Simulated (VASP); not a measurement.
# Ga2P2H in VASP: further runs

Runs on Ga2P2H. Level: PBE+D3(BJ). Tasks: single point.

All numbers are computed with VASP 6.6.1; they aren't measurements. Logs are shortened: lines on timing, memory, paths and dates and some standing lists are left out, and cuts for length are marked.

## Step 1: The cell of the first run

The cell holds a slab with vacuum, 10 atoms: a = 7.762 Å, b = 7.762 Å, c = 18.397 Å, α = 90.00°, β = 90.00°, γ = 120.00°.

## Step 2: Single point, PBE+D3(BJ)

INCAR reads:

```
SYSTEM = Ga2P2H
PREC = Accurate
ENCUT = 400
EDIFF = 1E-6
ISMEAR = 0
SIGMA = 0.05
LREAL = .FALSE.
LASPH = .TRUE.
NELM = 120
ALGO = Normal
ISIF = 2
LWAVE = .FALSE.
LCHARG = .FALSE.
LDIPOL = .TRUE.
IDIPOL = 3
DIPOL = 0.5 0.5 0.235
GGA = PE
IVDW = 12
NBANDS = 48
GGA_COMPAT = .FALSE.
NELMDL = -8
```

KPOINTS reads:

```
regular mesh
0
G
  6 6 1
  0 0 0
```

POSCAR reads:

```
Ga2P2H
1.0
    7.7624158695      0.0000000000      0.0000000000
   -3.8812079347      6.7224493377      0.0000000000
    0.0000000000      0.0000000000     18.3968054313
Ga P H
4 4 2
Direct
    0.1666666667      0.3333333333      0.2389983113
    0.1666666667      0.8333333333      0.2389983113
    0.6666666667      0.3333333333      0.2389983113
    0.6666666667      0.8333333333      0.2389983113
    0.3333333333      0.1666666667      0.2174290539
    0.3333333333      0.6666666667      0.2174290539
    0.8333333333      0.1666666667      0.2174290539
    0.8333333333      0.6666666667      0.2174290539
    0.4444027048      0.5555972952      0.2634590799
    0.5555972952      0.4444027048      0.2634590799
```

Potentials or basis: VASP PAW PBE potentials, release 64 (Ga_d, P, H).

The run is started by

```bash
cat potpaw_PBE.64/Ga_d/POTCAR potpaw_PBE.64/P/POTCAR potpaw_PBE.64/H/POTCAR > POTCAR
mpirun -np 1 vasp_std > vasp.out
```

OUTCAR:

```text
SYSTEM = Ga2P2H
   PREC = Accurate
   ENCUT = 400
   EDIFF = 1E-6
   ISMEAR = 0
   LREAL = .FALSE.
   LASPH = .TRUE.
   NELM = 120
   ISIF = 2
   GGA = PE
   IVDW = 12
   NELMDL = -8
 IVDW          = 12

 ion  position               nearest neighbor table
   1  0.167  0.333  0.239-   5 2.28   6 2.28   7 2.28
   2  0.167  0.833  0.239-   6 2.28   5 2.28   8 2.28
   3  0.667  0.333  0.239-  10 1.56   7 2.28   8 2.28   5 2.28
   4  0.667  0.833  0.239-   8 2.28   7 2.28   6 2.28
   5  0.333  0.167  0.217-   1 2.28   2 2.28   3 2.28
   6  0.333  0.667  0.217-   9 1.72   2 2.28   1 2.28   4 2.28
   7  0.833  0.167  0.217-   3 2.28   4 2.28   1 2.28
   8  0.833  0.667  0.217-   4 2.28   3 2.28   2 2.28
   9  0.444  0.556  0.263-   6 1.72
  10  0.556  0.444  0.263-   3 1.56

  LATTYP: Found a hexagonal cell.
 ALAT       =     7.7624158695
 C/A-ratio  =     2.3699845178

  Lattice vectors:

 A1 = (   7.7624158695,   0.0000000000,   0.0000000000)
 A2 = (  -3.8812079347,   6.7224493377,   0.0000000000)
 A3 = (   0.0000000000,   0.0000000000,  18.3968054313)

Analysis of symmetry for initial positions (statically):
=====================================================================
 Subroutine PRICEL returns:
 Original cell was already a primitive cell.

 Routine SETGRP: Setting up the symmetry group for a
 hexagonal supercell.

 Subroutine GETGRP returns: Found  2 space group operations
 (whereof  2 operations were pure point group operations)
 out of a pool of 24 trial point group operations.

The static configuration has the point symmetry C_1h.

Analysis of symmetry for dynamics (positions and initial velocities):
=====================================================================
 Subroutine PRICEL returns:
 Original cell was already a primitive cell.

 Routine SETGRP: Setting up the symmetry group for a
 hexagonal supercell.

 Subroutine GETGRP returns: Found  2 space group operations
 (whereof  2 operations were pure point group operations)
 out of a pool of 24 trial point group operations.

The dynamic configuration has the point symmetry C_1h.

 Subroutine INISYM returns: Found  2 space group operations
 (whereof  2 operations are pure point group operations),
 and found     1 'primitive' translations

----------------------------------------------------------------------------------------

                                     Primitive cell

  volume of cell :     959.9903

  direct lattice vectors                    reciprocal lattice vectors
     7.762415869  0.000000000  0.000000000     0.128825873  0.074377652  0.000000000
    -3.881207935  6.722449338  0.000000000     0.000000000  0.148755305  0.000000000
     0.000000000  0.000000000 18.396805431     0.000000000  0.000000000  0.054357263

  length of vectors
     7.762415869  7.762415869 18.396805431     0.148755305  0.148755305  0.054357263

  position of ions in fractional coordinates (direct lattice)
     0.166666667  0.333333333  0.238998311
     0.166666667  0.833333333  0.238998311
     0.666666667  0.333333333  0.238998311
     0.666666667  0.833333333  0.238998311
     0.333333333  0.166666667  0.217429054
     0.333333333  0.666666667  0.217429054
     0.833333333  0.166666667  0.217429054
     0.833333333  0.666666667  0.217429054
     0.444402705  0.555597295  0.263459080
     0.555597295  0.444402705  0.263459080

  ion indices of the primitive-cell ions
   primitive index   ion index
                 1           1
                 2           2
                 3           3
                 4           4
                 5           5
                 6           6
                 7           7
                 8           8
                 9           9
                10          10

----------------------------------------------------------------------------------------

 KPOINTS: regular mesh

Automatic generation of k-mesh.
 Grid dimensions read from file:
 generate k-points for:    6    6    1

 Generating k-lattice:

  Cartesian coordinates                     Fractional coordinates (reciprocal lattice)
     0.021470979  0.012396275  0.000000000     0.166666667  0.000000000  0.000000000
     0.000000000  0.024792551  0.000000000     0.000000000  0.166666667  0.000000000
     0.000000000  0.000000000  0.054357263     0.000000000  0.000000000  1.000000000

  Length of vectors
     0.024792551  0.024792551  0.054357263

  Shift w.r.t. Gamma in fractional coordinates (k-lattice)
     0.000000000  0.000000000  0.000000000

 Subroutine IBZKPT returns following result:
 ===========================================

 Found     13 irreducible k-points:

 Following reciprocal coordinates:
            Coordinates               Weight
  0.000000  0.000000  0.000000      1.000000
  0.166667  0.000000  0.000000      4.000000
 -0.166667  0.166667  0.000000      2.000000
  0.333333 -0.000000  0.000000      4.000000
 -0.333333  0.333333  0.000000      2.000000
  0.500000  0.000000  0.000000      2.000000
  0.500000  0.500000  0.000000      1.000000
  0.166667  0.166667  0.000000      2.000000
 -0.166667  0.333333  0.000000      4.000000
  0.333333  0.166667  0.000000      4.000000
 -0.166667  0.500000  0.000000      4.000000
  0.500000  0.333333  0.000000      4.000000
  0.333333  0.333333  0.000000      2.000000
   k-points           NKPTS =     13   k-points in BZ     NKDIM =     13   number of bands    NBANDS=     48
   number of dos      NEDOS =    301   number of ions     NIONS =     10
   total plane-waves  NPLWV = 349920
   dimension x,y,z NGX =    54 NGY =   54 NGZ =  120
   dimension x,y,z NGXF=   108 NGYF=  108 NGZF=  240
   ions per type =               4   4   2
   NGX,Y,Z   is equivalent  to a cutoff of  11.57, 11.57, 10.84 a.u.
   NGXF,Y,Z  is equivalent  to a cutoff of  23.13, 23.13, 21.69 a.u.
 SYSTEM =  Ga2P2H
   PREC   = accura    normal or accurate (medium, high low for compatibility)
   ISTART =      0    job   : 0-new  1-cont  2-samecut
   ICHARG =      2    charge: 1-file 2-atom 10-const
   ISPIN  =      1    spin polarized calculation?
   LNONCOLLINEAR =      F non collinear calculations
   LSORBIT =      F    spin-orbit coupling
   LASPH  =      T    aspherical Exc in radial PAW
   ENCUT  =  400.0 eV  29.40 Ry    5.42 a.u.  12.66 12.66 30.00*2*pi/ulx,y,z
   NELM   =    120;   NELMIN=  2; NELMDL= -8     # of ELM steps
   EDIFF  = 0.1E-05   stopping-criterion for ELM
   LREAL  =      F    real-space projection
   EDIFFG = 0.1E-04   stopping-criterion for IOM
   NSW    =      0    number of steps for IOM
   IBRION =     -1    ionic relax: 0-MD 1-quasi-New 2-CG
   NFREE  =      0    steps in history (QN), initial steepest desc. (CG)
   ISIF   =      2    stress and relaxation
   ISYM   =      2    0-nonsym 1-usesym 2-fastsym
   POTIM  = 0.5000    time-step for ionic-motion
   TEBEG  =    0.0;   TEEND  =   0.0 temperature during run
   PSTRESS=    0.0 pullay stress
   NELECT =      74.0000    total number of electrons
   NUPDOWN=      -1.0000    fix difference up-down
   EMIN   =  10.00;   EMAX   =-10.00  energy-range for DOS
   EFERMI =   0.00;   METHOD = LEGACY
   ISMEAR =     0;   SIGMA  =   0.05  broadening in eV -4-tet -1-fermi 0-gaus
   EFERMI_NEDOS =   21; number of points for ismear=-14 and -15
   IALGO  =     38    algorithm
   IMIX   =      4    mixing-type and parameters
     AMIX     =   0.40;   BMIX     =  1.00
     AMIX_MAG =   1.60;   BMIX_MAG =  1.00
  volume/ion in A,a.u.               =      96.00       647.83
  Fermi-wavevector in a.u.,A,eV,Ry     =   0.696728  1.316625  6.604670  0.485430
  Thomas-Fermi vector in A             =   1.779858
   LORBIT       =      0    0 simple, 1 ext, 2 COOP (PROOUT), +10 PAW based schemes
   GGA     = PE    functional components
   LHFCALC =     F    Hartree Fock is set to
   AEXX    =    0.0000 exact exchange contribution
   IVDW    =    12    specifies the selected vdW correction
   LEPSILON=     F    determine dielectric tensor
   LRPA    =     F    only Hartree local field effects (RPA)
 non-spin polarized calculation
 Gauss-broadening in eV      SIGMA  =   0.05
  energy-cutoff  :      400.00
  volume of cell :      959.99
 maximum number of plane-waves:     17480
 NGX is ok and might be reduce to    54
   NGX = 25   NGY = 25   NGZ = 61

 dipolmoment           0.000000      0.000000      0.000001 electrons x Angstroem

 number of electron      73.9999945 magnetization

 dipolmoment           0.000000      0.000000     -0.237885 electrons x Angstroem

 Free energy of the ion-electron system (eV)
  ---------------------------------------------------
  ext. energy  EPLUGINS =         0.00000000
  ---------------------------------------------------
  free energy    TOTEN  =       -35.92293128 eV

  energy without entropy =      -35.92115006  energy(sigma->0) =      -35.92204067

 E-fermi :  -2.1361     XC(G=0):  -2.4099

 val. band max:       -2.1384660735   @ k =   0.3333   0.3333   0.0000
 cond. band min:      -2.0132989859   @ k =   0.0000   0.0000   0.0000
 fundamental gap:      0.1251670876
 Fermi energy:        -2.1360778111

 k-point     1 :       0.0000    0.0000    0.0000
  band No.  band energies     occupation
      1     -18.3142      2.00000
      2     -18.2462      2.00000
      3     -18.1721      2.00000
      4     -18.1693      2.00000
      5     -18.1332      2.00000
      6     -18.1302      2.00000
[... 40 lines left out ...]
     47       1.4860      0.00000
     48       1.7174      0.00000

 k-point     2 :       0.1667    0.0000    0.0000
  band No.  band energies     occupation
      1     -18.3061      2.00000
      2     -18.2449      2.00000
      3     -18.1719      2.00000
      4     -18.1673      2.00000
      5     -18.1386      2.00000
      6     -18.1283      2.00000
[... 40 lines left out ...]
     47       1.5811      0.00000
     48       1.7832      0.00000

 k-point     3 :      -0.1667    0.1667    0.0000
  band No.  band energies     occupation
      1     -18.3077      2.00000
      2     -18.2451      2.00000
      3     -18.1694      2.00000
      4     -18.1678      2.00000
      5     -18.1375      2.00000
      6     -18.1305      2.00000
[... 40 lines left out ...]
     47       1.5796      0.00000
     48       1.7748      0.00000

 k-point     4 :       0.3333   -0.0000    0.0000
  band No.  band energies     occupation
      1     -18.2862      2.00000
      2     -18.2445      2.00000
      3     -18.1728      2.00000
      4     -18.1635      2.00000
      5     -18.1461      2.00000
      6     -18.1275      2.00000
[... 397 lines left out ...]
     47       1.7375      0.00000
     48       1.9743      0.00000

 k-point    12 :       0.5000    0.3333    0.0000
  band No.  band energies     occupation
      1     -18.2813      2.00000
      2     -18.2445      2.00000
      3     -18.1679      2.00000
      4     -18.1594      2.00000
      5     -18.1501      2.00000
      6     -18.1333      2.00000
[... 40 lines left out ...]
     47       1.7640      0.00000
     48       1.9262      0.00000

 k-point    13 :       0.3333    0.3333    0.0000
  band No.  band energies     occupation
      1     -18.2634      2.00000
      2     -18.2544      2.00000
      3     -18.1733      2.00000
      4     -18.1566      2.00000
      5     -18.1500      2.00000
      6     -18.1350      2.00000
[... 40 lines left out ...]
     47       1.5940      0.00000
     48       1.8747      0.00000

------------------------ aborting loop because EDIFF is reached ----------------------------------------

 vacuum level on the upper side and lower side of the slab       (xc-potential included)        -0.430         0.305

 Edisp (eV)   -1.16707

 E8    (eV) :    -0.5101

  FORCE on cell =-STRESS in cart. coord.  units (eV):
  Direction    XX          YY          ZZ          XY          YZ          ZX
  --------------------------------------------------------------------------------------
  -------------------------------------------------------------------------------------
  Total       4.29204     7.46310     0.71224     2.74623     0.59207    -1.02549
  in kB       7.16320    12.45556     1.18869     4.58332     0.98813    -1.71150
  external pressure =        6.94 kB  Pullay stress =        0.00 kB

 VOLUME and BASIS-vectors are now :
 -----------------------------------------------------------------------------
  energy-cutoff  :      400.00
  volume of cell :      959.99
      direct lattice vectors                 reciprocal lattice vectors
     7.762415869  0.000000000  0.000000000     0.128825873  0.074377652  0.000000000
    -3.881207935  6.722449338  0.000000000     0.000000000  0.148755305  0.000000000
     0.000000000  0.000000000 18.396805431     0.000000000  0.000000000  0.054357263

 POSITION                                       TOTAL-FORCE (eV/Angst)
 -----------------------------------------------------------------------------------
      0.00000      2.24082      4.39681        -0.189195     -0.657679     -0.102622
     -1.94060      5.60204      4.39681        -0.583566      0.336922     -0.541152
      3.88121      2.24082      4.39681         1.396663     -0.806364     -0.506010
      1.94060      5.60204      4.39681         0.474969      0.492687     -0.102622
      1.94060      1.12041      4.00000        -0.044141     -0.984139     -0.190625
     -0.00000      4.48163      4.00000         0.021778     -0.012573     -0.114598
      5.82181      1.12041      4.00000        -0.182999      0.105654     -0.075184
      3.88121      4.48163      4.00000         0.830219      0.530297     -0.190625
      1.29325      3.73497      4.84681         1.211622     -0.699530      0.541924
      2.58796      2.98747      4.84681        -2.935351      1.694726      1.281512
 -----------------------------------------------------------------------------------
    total drift:                                0.000192     -0.000108     -0.006575

  FREE ENERGIE OF THE ION-ELECTRON SYSTEM (eV)
  ---------------------------------------------------
  free  energy   TOTEN  =       -37.0900014508 eV

  energy  without entropy=      -37.0882202319  energy(sigma->0) =      -37.08911084

 vacuum level on the upper side and lower side of the slab         1.226         2.009
```

Run time: 22 min. Hardware: 1 thread of Oxide Virtual Turin-like, shared host; peak memory 0.83 GiB.

Results:

| Property | Result |
| --- | --- |
| Free energy | -37.0900 eV |
| Largest force | 3.624 eV/Å |
| Band gap on the k mesh | zero (bands 37 and 38 overlap by 0.05 eV) |
| Dispersion energy per atom | -0.117 eV |

Forces on the atoms (eV/Å):
```
Ga  -0.189 -0.658 -0.103
Ga  -0.584  0.337 -0.541
Ga   1.397 -0.806 -0.506
Ga   0.475  0.493 -0.103
P   -0.044 -0.984 -0.191
P    0.022 -0.013 -0.115
P   -0.183  0.106 -0.075
P    0.830  0.530 -0.191
H    1.212 -0.700  0.542
H   -2.935  1.695  1.282
```

Levels at points of the mesh, in eV from the Fermi level:
```tsv
k point	band 35	band 36	band 37	band 38	band 39	band 40
(0.00, 0.00, 0.00)	-2.04	-2.00	-1.41	0.12	0.21	0.41
(0.50, 0.00, 0.00)	-2.30	-2.08	-0.41	0.71	0.99	1.14
(0.50, 0.50, 0.00)	-2.34	-2.02	-0.82	-0.06	0.96	1.05
```

(Part 1 of 2 ends here.)

The gap in the log of VASP goes by the Fermi energy; the results here count the filled bands.